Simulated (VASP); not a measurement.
A run of VASP 6.6.1 is set up as follows.

File INCAR:

```
ALGO = Normal ; EDIFF = 1E-6
ENCUT = 520 ; GGA = RE
ISIF = 2 ; ISMEAR = -1
ISPIN = 2 ; LASPH = T
LCHARG = F ; LMAXMIX = 4
LORBIT = 11 ; LREAL = F
LWAVE = F ; MAGMOM = 1
NBANDS = 15 ; NELM = 150
PREC = Accurate ; SIGMA = 0.05
```

The input KPOINTS:

```
k-points
0
Gamma
  14 14 14
```

Contents of POSCAR:

```
Pt
1.0
    0.0000000000      1.9928227449      1.9928227449
    1.9928227449      0.0000000000      1.9928227449
    1.9928227449      1.9928227449      0.0000000000
Pt
1
Direct
    0.0000000000      0.0000000000      0.0000000000
```

Potentials or basis: VASP PAW PBE potentials, release 64 (Pt).

Command:

```sh
$ cat potpaw_PBE.64/Pt/POTCAR > POTCAR
$ mpirun -np 1 vasp_std > vasp.out
```

Predict the net moment.

0.00 μB per cell.

What does it give for the band gap on the k mesh?

Zero (filled and empty bands overlap).

Caveat: spin-orbit coupling is left out, which moves the levels of the heavy elements.

The revPBE single point behind this took 19 s (wall time) on one MPI rank of Intel Xeon 6975P-C (Granite Rapids). The host was shared, so the time is rough.
